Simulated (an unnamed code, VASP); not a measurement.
Two plane-wave programs on MoS2

```xyz
9
Lattice="3.1407 0.0000 0.0000 -1.5704 2.7200 0.0102 0.0000 0.1051 28.0139" Properties=species:S:1:pos:R:3 pbc="T T T"
Mo    1.5704    0.9067    0.0034
Mo    0.0000    1.8948   21.7325
Mo    0.0000    1.8369    6.2950
S     0.0000    1.8191    1.5661
S     1.5704    0.9940   23.2885
S     1.5704    0.9361    7.8497
S     0.0000    1.9125   26.4614
S     1.5704    0.9823   20.1711
S     1.5704    0.9244    4.7322
```

Change from the starting cell: strain +0.0075 x Voigt [0, 0, 0, 1, 0, 0], atoms carried along.

Alike in both runs: task single point; functional PBEsol; k mesh 12 × 12 × 1; occupations gaussian, width 0.05 eV; no spin polarisation.

|  | VASP | unnamed code |
| --- | --- | --- |
| version | VASP 6.6.1 | unnamed code |
| potentials or method | VASP PAW PBE potentials, release 64 (Mo_sv, S) | scalar-relativistic, plane waves, PAW |
| plane-wave cutoff (eV) | 520 | 420 |
| valence electrons in the cell | 78 | 78 |

The unnamed code gave:

```
gap on the k mesh at the Fermi level (eV) : 1.19
least direct gap on the mesh (eV)         : 1.76
rms of the force components (eV/Å)        : 0.052
```

Q: Estimate VASP's values.

A: gap on the k mesh at the Fermi level (eV): 1.20; least direct gap on the mesh (eV): 1.77; rms of the force components (eV/Å): 0.052.

VASP's potentials were made for PBE, not for PBEsol. Atom by atom the forces differ by 0.001 eV/Å (rms over components).

How long it took:

|  | VASP | unnamed code |
| --- | --- | --- |
| wall time | not given | 40 s |
| run on | 1 core | 2 threads |
| processor | Intel Xeon 8259CL | Intel Xeon at 2.5 GHz (Skylake/Cascade Lake) |
| launch command | `mpirun -np 1 vasp_std > vasp.out` | `dft run input.yaml --threads 2 --pin off --max-ram 5120MiB --backend cpu --events-out ev --progress --plain --runs-dir out` |

Each run was timed once on a shared host, so it is rough. A time includes anything else that the run computed. The unnamed code was a development build.
